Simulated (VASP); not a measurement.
# YN (Fm-3m) in VASP: elastic constants with PBEsol

Aim: the elastic constants of YN with PBEsol.

Program: VASP 6.6.1. These are calculated values, not measurements. Logs are shortened: lines on timing, memory, paths and dates and some standing lists are left out, and cuts for length are marked.

## 1. The cell of the first run

It takes space group Fm-3m (No. 225, cubic). Conventional cell: a = 4.736 Å, b = 4.736 Å, c = 4.736 Å, α = 90.00°, β = 90.00°, γ = 90.00°. Y (site symmetry m-3m) has 6 N at 2.37 Å within 3.1 Å. N (site symmetry m-3m) has 6 Y at 2.37 Å within 3.1 Å.

## 2. Elastic constants, PBEsol

INCAR

```
SYSTEM = YN
ALGO = Normal
EDIFF = 1E-8
ENCUT = 600
GGA = PS
GGA_COMPAT = .FALSE.
IBRION = 6
ISIF = 3
ISMEAR = -1
LASPH = .TRUE.
LCHARG = .FALSE.
LREAL = .FALSE.
LWAVE = .FALSE.
NELM = 120
NFREE = 2
NSW = 1
POTIM = 0.015
PREC = Accurate
SIGMA = 0.1
```

KPOINTS

```
k-points
0
G
  16 16 16
  0 0 0
```

POSCAR

```
YN
1.0
    0.0000000000      2.3681007189      2.3681007189
    2.3681007189      0.0000000000      2.3681007189
    2.3681007189      2.3681007189      0.0000000000
Y N
1 1
Direct
    0.0000000000      0.0000000000      0.0000000000
    0.5000000000      0.5000000000      0.5000000000
```

Potentials or basis: VASP PAW PBE potentials, release 64 (Y_sv, N).

On the command line:

```
cat potpaw_PBE.64/Y_sv/POTCAR potpaw_PBE.64/N/POTCAR > POTCAR
mpirun -np 1 vasp_std > vasp.out
```

OUTCAR:

```text
SYSTEM = YN
   EDIFF = 1E-8
   ENCUT = 600
   GGA = PS
   IBRION = 6
   ISIF = 3
   ISMEAR = -1
   LASPH = .TRUE.
   LREAL = .FALSE.
   NELM = 120
   NFREE = 2
   NSW = 1
   POTIM = 0.015
   PREC = Accurate

 ion  position               nearest neighbor table
   1  0.000  0.000  0.000-   2 2.37   2 2.37   2 2.37   2 2.37   2 2.37   2 2.37
   2  0.500  0.500  0.500-   1 2.37   1 2.37   1 2.37   1 2.37   1 2.37   1 2.37

  LATTYP: Found a face centered cubic cell.
 ALAT       =     4.7362014378

  Lattice vectors:

 A1 = (   0.0000000000,   2.3681007189,   2.3681007189)
 A2 = (   2.3681007189,   0.0000000000,   2.3681007189)
 A3 = (   2.3681007189,   2.3681007189,   0.0000000000)

Analysis of symmetry for initial positions (statically):
=====================================================================
 Subroutine PRICEL returns:
 Original cell was already a primitive cell.

 Routine SETGRP: Setting up the symmetry group for a
 face centered cubic supercell.

 Subroutine GETGRP returns: Found 48 space group operations
 (whereof 48 operations were pure point group operations)
 out of a pool of 48 trial point group operations.

The static configuration has the point symmetry O_h .

Analysis of symmetry for dynamics (positions and initial velocities):
=====================================================================
 Subroutine PRICEL returns:
 Original cell was already a primitive cell.

 Routine SETGRP: Setting up the symmetry group for a
 face centered cubic supercell.

 Subroutine GETGRP returns: Found 48 space group operations
 (whereof 48 operations were pure point group operations)
 out of a pool of 48 trial point group operations.

The dynamic configuration has the point symmetry O_h .

 Subroutine INISYM returns: Found 48 space group operations
 (whereof 48 operations are pure point group operations),
 and found     1 'primitive' translations

[... 354 lines left out ...]
     12       9.5807      0.00000
[... 331 lines left out ...]
 k-point    24 :      -0.0625    0.0625    0.0000
  band No.  band energies     occupation
      1     -35.6857      2.00000
      2     -15.4541      2.00000
      3     -15.3083      2.00000
      4     -15.2721      2.00000
      5      -8.2731      2.00000
      6       3.8390      1.99943
      7       4.0910      1.99297
      8       4.3838      1.87627
      9       7.8284      0.00000
     10       7.9833      0.00000
     11       8.3436      0.00000
     12       9.9581      0.00000

 [... further k-points ...]
[... 5 lines left out ...]
  --------------------------------------------------------------------------------------
  -------------------------------------------------------------------------------------
  Total        2.4442128      2.4311666      2.4311666      0.0000000     -0.0000000      0.0000000
  in kB      147.4412784    146.6543000    146.6543000      0.0000000     -0.0000000      0.0000000
  external PRESSURE =     146.9166261 kB  Pullay stress =       0.0000000 kB
[... 17 lines left out ...]
  FREE ENERGIE OF THE ION-ELECTRON SYSTEM (eV)
  ---------------------------------------------------
  free  energy   TOTEN  =       -19.0442330024 eV

  energy  without entropy=      -19.0418621649  energy(sigma->0) =      -19.04304758

 INTERNAL STRAIN TENSORS FROM STRAINED CELLS
 ============================================

 INTERNAL STRAIN TENSOR FOR ION    1 for displacements in x,y,z  (eV/Angst):
          X           Y           Z          XY          YZ          ZX
  --------------------------------------------------------------------------------
  x    -0.00000     0.00000    -0.00000     0.00000    -0.00000     0.00000
  y     0.00000     0.00000     0.00000     0.00000     0.00000     0.00000
  z     0.00000    -0.00000     0.00000     0.00000     0.00000     0.00000

 INTERNAL STRAIN TENSORS FROM DISPLACED ATOMS
 ============================================

 INTERNAL STRAIN TENSOR FOR ION    1 for displacements in x,y,z  (eV/Angst):
          X           Y           Z          XY          YZ          ZX
  --------------------------------------------------------------------------------
  x     0.00000     0.00000     0.00000     0.00000     0.00000     0.00000
  y     0.00000     0.00000     0.00000     0.00000     0.00000     0.00000
  z     0.00000     0.00000     0.00000     0.00000     0.00000     0.00000

 INTERNAL STRAIN TENSOR FOR ION    2 for displacements in x,y,z  (eV/Angst):
          X           Y           Z          XY          YZ          ZX
  --------------------------------------------------------------------------------
  x     0.00000     0.00000     0.00000     0.00000     0.00000     0.00000
  y     0.00000     0.00000     0.00000     0.00000     0.00000     0.00000
  z     0.00000     0.00000     0.00000     0.00000     0.00000     0.00000

 Eigenvectors and eigenvalues of the dynamical matrix
 ----------------------------------------------------

   1 f  =    7.348066 THz    46.169259 2PiTHz  245.105091 cm-1    30.389145 meV
             X         Y         Z           dx          dy          dz
      0.000000  0.000000  0.000000     0.000000    0.369233    0.000000
      2.368101  2.368101  2.368101     0.000000   -0.929337    0.000000
[... 21 lines left out ...]
   6 f/i=    0.002977 THz     0.018708 2PiTHz    0.099315 cm-1     0.012314 meV
             X         Y         Z           dx          dy          dz
      0.000000  0.000000  0.000000     0.000000    0.000000    0.929337
      2.368101  2.368101  2.368101     0.000000    0.000000    0.369233

--------------------------------------------------------------------------------------------------------

 ELASTIC MODULI CONTR FROM IONIC RELAXATION (kBar)
 Direction    XX          YY          ZZ          XY          YZ          ZX
 --------------------------------------------------------------------------------
 XX           0.0000      0.0000      0.0000      0.0000      0.0000      0.0000
 YY           0.0000      0.0000      0.0000      0.0000      0.0000      0.0000
 ZZ           0.0000      0.0000      0.0000      0.0000      0.0000      0.0000
 XY           0.0000      0.0000      0.0000      0.0000      0.0000      0.0000
 YZ           0.0000      0.0000      0.0000      0.0000      0.0000      0.0000
 ZX           0.0000      0.0000      0.0000      0.0000      0.0000      0.0000
 --------------------------------------------------------------------------------

 TOTAL ELASTIC MODULI (kBar)
 Direction    XX          YY          ZZ          XY          YZ          ZX
 --------------------------------------------------------------------------------
 XX        4696.7812    880.7740    880.7740     -0.0000     -0.0000     -0.0000
 YY         880.7740   4696.7812    880.7740     -0.0000     -0.0000      0.0000
 ZZ         880.7740    880.7740   4696.7812     -0.0000     -0.0000     -0.0000
 XY          -0.0000     -0.0000     -0.0000   1281.1539     -0.0000      0.0000
 YZ          -0.0000     -0.0000     -0.0000     -0.0000   1281.1539      0.0000
 ZX          -0.0000      0.0000     -0.0000      0.0000      0.0000   1281.1539
 --------------------------------------------------------------------------------
```

OSZICAR:

```text
N       E                     dE             d eps       ncg     rms          rms(c)
DAV:   1     0.625007797365E+02    0.62501E+02   -0.96704E+03  3488   0.152E+03
DAV:   2    -0.186424150080E+02   -0.81143E+02   -0.74421E+02  4500   0.284E+02
DAV:   3    -0.222902432772E+02   -0.36478E+01   -0.36162E+01  4544   0.542E+01
[... 212 lines left out ...]
DAV:   4    -0.190442402182E+02    0.88474E-05   -0.24297E-04 10328   0.144E-01    0.313E-02
DAV:   5    -0.190442347493E+02    0.54689E-05   -0.84859E-06  9704   0.338E-02    0.198E-02
DAV:   6    -0.190442329355E+02    0.18138E-05   -0.63927E-06 10324   0.284E-02    0.223E-03
DAV:   7    -0.190442329954E+02   -0.59889E-07   -0.74902E-07 10192   0.878E-03    0.157E-03
DAV:   8    -0.190442330024E+02   -0.70402E-08   -0.31486E-08  9880   0.228E-03
  17 F= -.19044233E+02 E0= -.19043048E+02  d E =-.237084E-02
```

It took 30 min on 1 thread of Intel Xeon Platinum 8488C (Sapphire Rapids), shared host; peak memory 0.89 GiB.

Results:

```
Elastic constants C11, C12, C44 : 484, 103, 128 GPa
Voigt bulk modulus              : 230 GPa
Highest phonon frequency at Γ   : 245 cm⁻¹
```

Phonon frequencies in cm⁻¹ (negative: imaginary):
```csv
q point,frequencies
"(0.000, 0.000, 0.000)",0 0 0 245 245 245
```

Elastic tensor in Voigt notation (GPa, in the Cartesian axes of the cell as first typed):
```
484 103 103   0   0   0
103 484 103   0   0   0
103 103 484   0   0   0
  0   0   0 128   0   0
  0   0   0   0 128   0
  0   0   0   0   0 128
```

Clamped-ion elastic tensor (GPa):
```
484 103 103   0   0   0
103 484 103   0   0   0
103 103 484   0   0   0
  0   0   0 128   0   0
  0   0   0   0 128   0
  0   0   0   0   0 128
```

Note on the elastic constants: the cell is under a pressure of 14.7 GPa, the mean of the first three numbers on OUTCAR's first "in kB" line. That line isn't among those quoted here. VASP's IBRION = 6 tables leave the pressure out of the nine constants of the upper-left block (C11, C12, …, C33). This is a convention, and it matters only for a stressed cell: the moduli and the test of stability need the slopes of stress against strain, which include it. So 14.7 GPa was added to those nine, and the others, such as C44, are unchanged. That makes C11 484 GPa in place of 470, and the Voigt bulk modulus 230 GPa in place of 215. The table in the OUTCAR excerpt is as VASP printed it.

Caveat: the cell is under stress, which shifts elastic constants; the PAW data sets were made with another functional, which shifts forces and pressure a little.
